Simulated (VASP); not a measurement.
A run of VASP 6.6.1:

File INCAR:

```
SYSTEM = Al9H
PREC = Accurate
ENCUT = 520
EDIFF = 1E-7
ISMEAR = 0
SIGMA = 0.1
LREAL = .False.
LASPH = .True.
NELM = 100
ALGO = Normal
ISIF = 2
LWAVE = .False.
LCHARG = .False.
LDIPOL = .True.
IDIPOL = 3
DIPOL = 0.5 0.5 0.321
GGA = PE
NBANDS = 25
```

The input KPOINTS:

```
Automatic mesh
0
Gamma
  9 3 1
  0 0 0
```

File POSCAR:

```
Al9H
1.0
    2.8543223330      0.0000000000      0.0000000000
   -1.4271611665      9.7033329366      0.0000000000
    0.0000000000      0.0000000000     21.7902708969
Al H
9 1
Direct
    0.5324485604      0.0648971207      0.1835681630
    0.6709687938      0.3419375876      0.2292758741
    0.2986728405      0.5973456810      0.2384174163
    0.9263768872      0.8527537744      0.2475589585
    0.0639738222      0.1277383808      0.2937147080
    0.1995905480      0.4042696935      0.3452583266
    0.8288544886      0.6597110299      0.3524478004
    0.4526361687      0.9111292155      0.3607640453
    0.5925232094      0.1814597089      0.4034034702
    1.4675232094      1.0564597089      0.5534704435
```

Potentials or basis: VASP PAW PBE potentials, release 64 (Al, H).

The run is started by

```console
$ cat potpaw_PBE.64/Al/POTCAR potpaw_PBE.64/H/POTCAR > POTCAR
$ mpirun -np 1 vasp_std > vasp.out
```

Hardware: 1 thread of AMD EPYC 9R45 (Zen 5) (shared host).

**Question.** Estimate the wall time of this run.

**Answer.** It took 4.3 min on 1 thread of AMD EPYC 9R45 (Zen 5), on a shared host, peak memory 0.7 GiB. Counts: scf iterations 27, k points 14.
